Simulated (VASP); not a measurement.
**Cd: single point with PBE**

Crystal: Cd.

```
Cd
1.0
     0.00000    2.52061    1.85088
     2.52061    0.00000    1.85088
     2.52061    2.52061    0.00000
Cd
1
Cartesian
  0.0000 0.0000 0.0000
```

```
Program                : VASP 6.6.1
Task                   : single point
Functional             : PBE
Potentials or basis    : VASP PAW PBE potentials, release 64 (Cd)
Cutoff                 : 520 eV
k mesh                 : 18 × 18 × 18
Occupations            : gaussian, width 0.15 eV
Spin                   : no spin polarisation
Dipole correction      : no
Further INCAR settings : ALGO = Fast; EDIFF = 1e-07; NBANDS = 12
```

- Pressure: 0.1 GPa
- Band gap on the k mesh: zero (bands 6 and 7 overlap by 4.05 eV)

Stress tensor (GPa, compression positive):
```
-0.16  0.00  0.00
 0.00 -0.16  0.00
 0.00  0.00  0.53
```

Levels at points of the mesh, in eV from the Fermi level:
```
           k point  band 4  band 5  band 6  band 7  band 8  band 9
(0.00, 0.00, 0.00)   -8.55   -8.49   -8.30   14.84   15.05   15.05
(0.50, 0.00, 0.00)   -8.49   -8.15   -1.90   -1.13    9.18    9.99
(0.50, 0.50, 0.00)   -8.23   -8.23    2.81    3.68    3.68    5.04
(0.50, 0.00, 0.50)   -8.47   -8.13   -1.75   -0.82    8.54    9.31
```

Wall time 37 s on 1 thread of Intel(R) Xeon(R) 6975P-C (Granite Rapids), on a shared host, peak memory 0.24 GiB.
